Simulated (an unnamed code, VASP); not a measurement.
**K3PRu: VASP beside the unnamed code**

```
CELL_PARAMETERS angstrom
5.28386 0.00000 0.00000
0.00000 5.28386 0.00000
0.00000 0.00000 5.28386
ATOMIC_POSITIONS crystal
K 0.50000 0.00000 0.00000
K 0.00000 0.50000 0.00000
K 0.00000 0.00000 0.50000
P 0.00000 0.00000 0.00000
Ru 0.50000 0.50000 0.50000
```

Change from the starting cell: species swapped into the Gd3GaC type (Pm-3m, No. 221).

Alike in both runs: task relaxation of cell and atoms; functional PBE; k mesh 4 × 4 × 4; occupations gaussian, width 0.1 eV; no spin polarisation.

|  | VASP | unnamed code |
| --- | --- | --- |
| version | VASP 6.6.1 | unnamed code |
| potentials or method | VASP PAW PBE potentials, release 64 (K_sv, P, Ru_pv), cutoff 600 eV | scalar-relativistic, plane waves, PAW |
| valence electrons in the cell | 46 | 48 |

```csv
,VASP,unnamed code,unnamed code less VASP
"gap on the k mesh at the Fermi level, each at its own relaxed structure (eV)",none,none,-
relaxed volume (Å³/atom),45.65,45.12,-0.529
relaxed length of the cell vector where the two differ most in proportion (Å),6.111,6.088,-0.0237
```

A gap of «none» marks a metal or a gap that the smearing closes. VASP's potentials hold 46 valence electrons a cell and the unnamed code's 48, so a difference there can come from the potentials and not from the codes.

Noted on VASP's run: the volume moved by over 15 %.

Time and hardware:

|  | VASP | unnamed code |
| --- | --- | --- |
| wall time | not given | 31 s |
| run on | 1 core | 1 thread |
| processor | Intel Xeon Platinum 8488C (Sapphire Rapids) | Arm Neoverse V1 |
| launch command | `mpirun -np 1 vasp_std > vasp.out` | `dft run input.yaml --threads 1 --pin off --max-ram 2048MiB --backend cpu --events-out ev --progress --plain --runs-dir out` |

Each run was timed once on a shared host, so it is rough. The unnamed code's time covers its whole relaxation, of 7 steps. The unnamed code was a development build.
